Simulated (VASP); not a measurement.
Input of a VASP 6.6.1 run:

INCAR

```
PREC = Accurate
ENCUT = 600
EDIFF = 1E-6
ISMEAR = -1
SIGMA = 0.0139
LREAL = F
LASPH = T
NELM = 120
ALGO = Normal
ISIF = 2
LWAVE = F
LCHARG = F
GGA = PE
NBANDS = 44
GGA_COMPAT = F
```

KPOINTS

```
regular mesh
0
Gamma
  7 7 7
```

The input POSCAR:

```
SiB2C5
1.0
    0.0000000000      5.1466550000      0.0000000000
    5.1466550000      0.0000000000      0.0000000000
    2.5733280000      2.5733280000     -4.7212620000
Si C B
2 10 4
Direct
    0.2500000000      0.2500000000      0.5000000000
    0.7500000000      0.7500000000      0.5000000000
    0.8030000000      0.3030000000      0.7140000000
    0.3030000000      0.4830000000      0.7140000000
    0.4830000000      0.9830000000      0.7140000000
    0.9830000000      0.8030000000      0.7140000000
    0.6970000000      0.5170000000      0.2860000000
    0.1970000000      0.6970000000      0.2860000000
    0.0170000000      0.1970000000      0.2860000000
    0.5170000000      0.0170000000      0.2860000000
    0.0000000000      0.0000000000      0.0000000000
    0.5000000000      0.5000000000      0.0000000000
    0.8750000000      0.3750000000      0.0000000000
    0.3750000000      0.1250000000      0.0000000000
    0.1250000000      0.6250000000      0.0000000000
    0.6250000000      0.8750000000      0.0000000000
```

Potentials or basis: VASP PAW PBE potentials, release 64 (Si, C, B).

Launch:

```sh
$ cat potpaw_PBE.64/Si/POTCAR potpaw_PBE.64/C/POTCAR potpaw_PBE.64/B/POTCAR > POTCAR
$ mpirun -np 1 vasp_std > vasp.out
```

Problem. What does it give for the largest force?

Solution. 1.084 eV/Å.

Problem. Predict the pressure.

Solution. -12.9 GPa.

Forces in eV/Å, atoms in the order of the input:
```
Si   0.000  0.000  0.000
Si   0.000  0.000  0.000
C   -0.003 -0.003 -1.084
C    0.003 -0.003 -1.084
C    0.003  0.003 -1.084
C   -0.003  0.003 -1.084
C   -0.003  0.003  1.084
C    0.003  0.003  1.084
C    0.003 -0.003  1.084
C   -0.003 -0.003  1.084
C    0.000  0.000  0.000
C    0.000  0.000  0.000
B   -0.147 -0.147  0.000
B    0.147 -0.147  0.000
B    0.147  0.147  0.000
B   -0.147  0.147  0.000
```

Caveat: the cell stands under tension; forces of over 1 eV/Å act on the atoms, so gaps and moduli don't describe the material at rest.

Time and hardware: the PBE single point behind this (16 atoms in its input) took 7.2 min of wall time on one MPI rank of Intel Xeon 8259CL. The host was shared with other jobs, which can slow a run.
